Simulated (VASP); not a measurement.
A run of VASP 6.6.1 is set up as follows.

Contents of INCAR:

```
PREC = Accurate
ENCUT = 500
EDIFF = 1E-6
ISMEAR = 1
SIGMA = 0.1
LREAL = False
LASPH = True
NELM = 120
ALGO = Normal
ISIF = 2
LWAVE = False
LCHARG = True
GGA = PS
LELF = True
LVHAR = True
NBANDS = 12
GGA_COMPAT = False
```

The input KPOINTS:

```
Automatic mesh
0
Gamma
  19 19 19
```

POSCAR

```
Tc
1.0
    0.0000000000      1.9225533651      1.9225533651
    1.9225533651      0.0000000000      1.9225533651
    1.9225533651      1.9225533651      0.0000000000
Tc
1
Direct
    0.0000000000      0.0000000000      0.0000000000
```

Potentials or basis: VASP PAW PBE potentials, release 64 (Tc_pv).

Run with:

```console
$ cat potpaw_PBE.64/Tc_pv/POTCAR > POTCAR
$ mpirun -np 1 vasp_std > vasp.out
```

Q: Estimate the band gap on the k mesh.

A: Zero (an odd number of electrons rules out a gap without spin polarisation).

Q: Estimate the pressure.

A: -4.0 GPa.

Caveat: the cell stands under tension; the PAW data sets were made with another functional, which shifts forces and pressure a little.

Run time: the PBEsol single point behind this needed 22 s (wall time) on one MPI rank of Intel Xeon 8481C. The host was shared, so the time is rough.
